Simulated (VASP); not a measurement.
A run of VASP 6.6.1 is set up as follows.

File POSCAR:

```
SbAu
1.0
    0.0000000000      3.1108764887      3.1108764887
    3.1108764887      0.0000000000      3.1108764887
    3.1108764887      3.1108764887      0.0000000000
Au Sb
1 1
Direct
    0.0000000000      0.0000000000      0.0000000000
    0.2500000000      0.2500000000      0.2500000000
```

The input INCAR.step1:

```
SYSTEM = SbAu
PREC = Accurate ; ENCUT = 520
ISMEAR = -1 ; SIGMA = 0.08
LREAL = .False. ; LASPH = .True.
NELM = 60 ; NBANDS = 15
GGA = PE ; ALGO = Normal
EDIFF = 1E-4 ; LWAVE = .True.
LCHARG = .False.
```

The input INCAR.step2:

```
SYSTEM = SbAu
PREC = Accurate ; ENCUT = 520
EDIFF = 1E-8 ; ISMEAR = -1
SIGMA = 0.08 ; LREAL = .False.
LASPH = .True. ; NELM = 60
ALGO = Normal ; ISIF = 2
LWAVE = .False. ; LCHARG = .False.
METAGGA = R2SCAN ; LMIXTAU = .True.
LEFG = .True. ; NBANDS = 15
ISTART = 1
```

The input KPOINTS:

```
Automatic mesh
0
Gamma
  10 10 10
  0 0 0
```

Potentials or basis: VASP PAW PBE potentials, release 64 (Au, Sb).

Launch:

```bash
$ cat potpaw_PBE.64/Au/POTCAR potpaw_PBE.64/Sb/POTCAR > POTCAR
$ cp INCAR.step1 INCAR
$ mpirun -np 1 vasp_std > vasp.out
$ cp INCAR.step2 INCAR
$ mpirun -np 1 vasp_std > vasp.out
```

(1) What does it give for the pressure?

(2) Estimate the band gap on the k mesh.

Answers

(1) -2.4 GPa.

(2) zero (bands 8 and 9 overlap by 3.83 eV).

Caveat: the PAW data sets were made with another functional, which shifts forces and pressure a little; spin-orbit coupling is left out, which moves the levels of the heavy elements.

Cost: the VASP run behind this (2 atoms in its input) needed 3.6 min of wall time on one MPI rank of Intel Xeon 8481C. The host was shared with other jobs.
